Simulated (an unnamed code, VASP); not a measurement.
ZnSi2N2: VASP beside the unnamed code

```
Zn Si N
1.0
     2.86950    0.00000    0.00000
    -1.43475    2.48506    0.00000
     0.00000    0.00000    9.39596
Zn Si N
1 2 2
Direct
  0.00000 0.00000 0.00000
  0.33333 0.66667 0.75531
  0.66667 0.33333 0.24469
  0.33333 0.66667 0.30922
  0.66667 0.33333 0.69078
```

Change from the starting cell: species swapped into the YbMn2Sb2 type (P-3m1, No. 164).

Alike in both runs: functional PBE; k mesh 6 × 6 × 4; occupations gaussian, width 0.1 eV; no spin polarisation.

The unnamed code relaxed the structure, and its values are those at the end. VASP's run is a single point on that final structure, the one shown.

|  | VASP | unnamed code |
| --- | --- | --- |
| version | VASP 6.6.1 | unnamed code |
| potentials or method | VASP PAW PBE potentials, release 64 (Zn, Si, N) | scalar-relativistic, plane waves, PAW |
| plane-wave cutoff (eV) | 520 | 420 |
| valence electrons in the cell | 30 | 30 |

The unnamed code gave:

| Quantity | Value |
| --- | --- |
| gap on the k mesh at the Fermi level (eV) | none |
| pressure (GPa) | -0.1 |
| rms of the force components (eV/Å) | 0.007 |

Task: What did VASP give for the same quantities?

Result: gap on the k mesh at the Fermi level (eV): none; pressure (GPa): 0.0; rms of the force components (eV/Å): 0.022.

A gap of «none» marks a metal or a gap that the smearing closes.

The k mesh is coarse, so the values compare programs but aren't converged.

Run times:

- unnamed code: 100 s of wall time on 1 thread of an Intel Xeon at 2.7 GHz, started by `dft run input.yaml --threads 1 --pin off --max-ram 2560MiB --backend cpu --events-out ev --progress --plain --runs-dir out`.

Each time is that of a single run on a host shared with other jobs, which can slow it. The unnamed code's time covers its whole relaxation, of 27 steps. The unnamed code was a development build.
